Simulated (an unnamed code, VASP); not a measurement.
## Si2Ni in VASP and in the unnamed code

Contents of INCAR:

```
SYSTEM = Si2Ni
  PREC = Accurate
  ENCUT = 520
  EDIFF = 1E-6
  ISMEAR = 0
  SIGMA = 0.15
  LREAL = .False.
  LASPH = .True.
  NELM = 60
  ALGO = Normal
  ISIF = 2
  LWAVE = .False.
  LCHARG = .False.
  GGA = PE
  NBANDS = 27
```

The input KPOINTS:

```
regular mesh
0
Gamma
  12 12 14
  0 0 0
```

Contents of POSCAR:

```
Si2Ni
1.0
    0.0000000000     -2.7234129054     -2.7234129054
   -2.7234129054      0.0000000000     -2.7234129054
    2.7234129054      2.7234129054     -5.4468258107
Si Ni
4 2
Direct
    0.1130752740      0.1130752740      0.6289749087
    0.6369247260      0.6369247260      0.1210250913
    0.3869247260      0.3869247260      0.8710250913
    0.8630752740      0.8630752740      0.3789749087
    0.5070720458      0.5070720458      0.5003944478
    0.9929279542     -0.0070720458     -0.0003944478
```

Input for the unnamed code:

```yaml
crystal:
  lattice:
    - [0.0, -2.7234129054, -2.7234129054]
    - [-2.7234129054, 0.0, -2.7234129054]
    - [2.7234129054, 2.7234129054, -5.4468258107]
  atoms:
    - { symbol: Si, position: [0.113075274, 0.113075274, 0.6289749087] }
    - { symbol: Si, position: [0.636924726, 0.636924726, 0.1210250913] }
    - { symbol: Si, position: [0.386924726, 0.386924726, 0.8710250913] }
    - { symbol: Si, position: [0.863075274, 0.863075274, 0.3789749087] }
    - { symbol: Ni, position: [0.5070720458, 0.5070720458, 0.5003944478] }
    - { symbol: Ni, position: [0.9929279542, -0.0070720458, -0.0003944478] }
basis:
  ecutwfc: 420
kpoints:
  mp_grid: { grid: [12, 12, 14] }
hamiltonian:
  xc: pbe
scf:
  occupations: { method: gaussian, width: 0.15 }
output:
  forces: true
  stress: true
  eigenvalues: true
```

Change from the starting cell: mode 15 (332.4 1/cm) frozen in, largest displacement +0.075 Å.

Alike in both runs: task single point; functional PBE; k mesh 12 × 12 × 14; occupations gaussian, width 0.15 eV; no spin polarisation.

```csv
,VASP,unnamed code
version,VASP 6.6.1,unnamed code
potentials or method,"VASP PAW PBE potentials, release 64 (Si, Ni)","scalar-relativistic, plane waves, PAW"
plane-wave cutoff (eV),520,420
valence electrons in the cell,36,52
```

VASP gave:

- gap on the k mesh at the Fermi level (eV): none
- pressure (GPa): 1.0
- traceless stress, the component that is largest in VASP (GPa): 0.72
- rms of the force components (eV/Å): 0.573

Q: Which values does the unnamed code return?

A: gap on the k mesh at the Fermi level (eV): none; pressure (GPa): 1.1; traceless stress, the component that is largest in VASP (GPa): 0.73; rms of the force components (eV/Å): 0.572.

Atom by atom the forces differ by 0.002 eV/Å (rms over components). A gap of «none» marks a metal or a gap that the smearing closes. With one functional, cell and mesh, what is left measures potentials, basis and numerics. VASP's potentials hold 36 valence electrons a cell and the unnamed code's 52, so a difference there can come from the potentials and not from the codes.

Time and hardware:

|  | VASP | unnamed code |
| --- | --- | --- |
| wall time | not given | 43 s |
| run on | 1 core | 2 threads |
| processor | Intel Xeon 8259CL | Intel Xeon at 2.7 GHz |
| launch command | `mpirun -np 1 vasp_std > vasp.out` | `dft run input.yaml --threads 2 --pin off --max-ram 5120MiB --backend cpu --events-out ev --progress --plain --runs-dir out` |

Each time is that of a single run on a shared host, so it is rough. A time includes anything else that the run computed. The unnamed code was a development build.
